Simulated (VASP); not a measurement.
**HfBiO6: single point with PBE**

The system is HfBiO6.

```
Hf Bi O
1.0
     3.36891    1.94504    2.69474
    -3.36891    1.94504    2.69474
     0.00000   -3.89008    2.69474
Hf Bi O
1 1 6
Direct
  0.50000 0.50000 0.50000
  0.00000 0.00000 0.00000
  0.80259 0.39709 0.80259
  0.80259 0.80259 0.39709
  0.39709 0.80259 0.80259
  0.19741 0.60291 0.19741
  0.19741 0.19741 0.60291
  0.60291 0.19741 0.19741
```

| Quantity | Value |
| --- | --- |
| Program | VASP 6.6.1 |
| Task | single point |
| Functional | PBE |
| Potentials or basis | VASP PAW PBE potentials, release 64 (Hf_pv, Bi_d, O) |
| Cutoff | 600 eV |
| k mesh | 4 × 4 × 4 |
| Occupations | gaussian, width 0.2 eV |
| Spin | no spin polarisation |

```json
{
 "Pressure": "-0.6 GPa",
 "Largest force": "0.107 eV/Å",
 "Band gap on the k mesh": "zero (an odd number of electrons rules out a gap without spin polarisation)"
}
```

Forces on the atoms (eV/Å):
```
Hf   0.000  0.000  0.000
Bi   0.000  0.000  0.000
O   -0.070  0.041 -0.070
O    0.000 -0.081 -0.070
O    0.070  0.041 -0.070
O    0.070 -0.041  0.070
O    0.000  0.081  0.070
O   -0.070 -0.041  0.070
```

Stress tensor (GPa, compression positive):
```
-0.68  0.00  0.00
 0.00 -0.68  0.00
 0.00  0.00 -0.37
```

Levels at points of the mesh, in eV from the Fermi level:
| k point | band 26 | band 27 | band 28 | band 29 | band 30 | band 31 | band 32 | band 33 | band 34 | band 35 |
| --- | --- | --- | --- | --- | --- | --- | --- | --- | --- | --- |
| (0.00, 0.00, 0.00) | -1.37 | -1.37 | -0.80 | -0.80 | -0.74 | 0.10 | 0.10 | 1.19 | 2.23 | 5.43 |
| (0.50, 0.00, 0.00) | -1.19 | -1.06 | -0.47 | -0.45 | -0.35 | 0.19 | 0.21 | 0.69 | 2.76 | 5.46 |
| (0.50, 0.50, 0.00) | -1.22 | -0.81 | -0.61 | -0.48 | -0.23 | 0.07 | 0.18 | 0.29 | 3.75 | 5.91 |
| (0.50, 0.50, 0.50) | -0.85 | -0.73 | -0.73 | -0.39 | -0.29 | -0.29 | -0.19 | 1.06 | 3.90 | 5.87 |

Wall time 110 s on 1 thread of Intel Xeon 8481C, on a shared host, peak memory 0.27 GiB.

Caveat: spin-orbit coupling is left out, which moves the levels of the heavy elements; an odd number of electrons without spin polarisation forces a metal; a magnetic or distorted state may lie lower.
